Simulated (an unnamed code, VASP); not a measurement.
Zr3O in VASP and in the unnamed code

```
CELL_PARAMETERS angstrom
5.57533 0.00000 0.00000
-2.78767 4.82838 0.00000
0.00000 0.00000 5.12986
ATOMIC_POSITIONS crystal
Zr 0.33886 0.00000 0.00000
Zr 0.33886 0.33886 0.50000
Zr 0.00000 0.33886 0.00000
Zr 0.66114 0.00000 0.50000
Zr 0.66114 0.66114 0.00000
Zr 0.00000 0.66114 0.50000
O 0.33333 0.66667 0.25000
O 0.66667 0.33333 0.75000
```

Alike in both runs: functional r2SCAN; k mesh 7 × 7 × 7; occupations fermi-dirac, width 0.1 eV; no spin polarisation.

The unnamed code relaxed the structure, and its values are those at the end. VASP's run is a single point on that final structure, the one shown.

|  | VASP | unnamed code |
| --- | --- | --- |
| version | VASP 6.6.1 | unnamed code |
| potentials or method | VASP PAW PBE potentials, release 64 (Zr_sv, O), cutoff 520 eV | PAW plane waves |
| valence electrons in the cell | 84 | 84 |

```tsv
	VASP	unnamed code	unnamed code less VASP
pressure (GPa)	6.3	6.2	-0.10
rms of the force components (eV/Å)	0.010	0.003	-0.0072
```

VASP's potentials were made for PBE, not for r2SCAN. The unnamed code's warnings: stress scf threshold loose.

Time and hardware:

- unnamed code: 58 s of wall time on 2 threads of an AMD EPYC 9R14 (Zen 4), started by `dft run input.yaml --threads 2 --pin off --max-ram 5632MiB --backend cpu --events-out ev --progress --plain --runs-dir out`.

Each run was timed once on a shared host, so it is rough. The unnamed code's time covers its whole relaxation, of 3 steps. The unnamed code was a development build.
